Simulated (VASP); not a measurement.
Here is a VASP 6.6.1 calculation.

Contents of INCAR:

```
PREC = Accurate
ENCUT = 500
EDIFF = 1E-6
ISMEAR = 0
SIGMA = 0.15
LREAL = F
LASPH = T
NELM = 120
ALGO = Normal
ISIF = 2
LWAVE = F
LCHARG = F
GGA = PS
NBANDS = 20
GGA_COMPAT = F
```

KPOINTS

```
Automatic mesh
0
Gamma
  16 16 14
```

File POSCAR:

```
TaRu
1.0
    3.0530000000      0.0000000000      0.0000000000
    0.0000000000      3.0530000000      0.0000000000
    0.0000000000      0.0000000000      3.3890000000
Ta Ru
1 1
Direct
    0.5028951309      0.4971048691      0.5000000000
    0.0000000000      0.0000000000      0.0000000000
```

Potentials or basis: VASP PAW PBE potentials, release 64 (Ta_pv, Ru_pv).

Launch:

```bash
$ cat potpaw_PBE.64/Ta_pv/POTCAR potpaw_PBE.64/Ru_pv/POTCAR > POTCAR
$ mpirun -np 1 vasp_std > vasp.out
```

Task: Estimate the largest force.

Result: 0.063 eV/Å.

Task: Estimate the pressure.

Result: -5.0 GPa.

Stress tensor (GPa, compression positive):
```
-5.55  0.00  0.00
 0.00 -5.55  0.00
 0.00  0.00 -3.93
```

Caveat: the cell differs from its parent crystal (all Ta atoms moved +0.013 Å, as atom 1 along Cartesian [1 -1 0]); the PAW data sets were made with another functional, which shifts forces and pressure a little.

Run time: the PBEsol single point behind this (2 atoms in its input) took 3.1 min of wall time on one MPI rank of Intel Xeon 6975P-C. The host was shared with other jobs, which can slow a run.
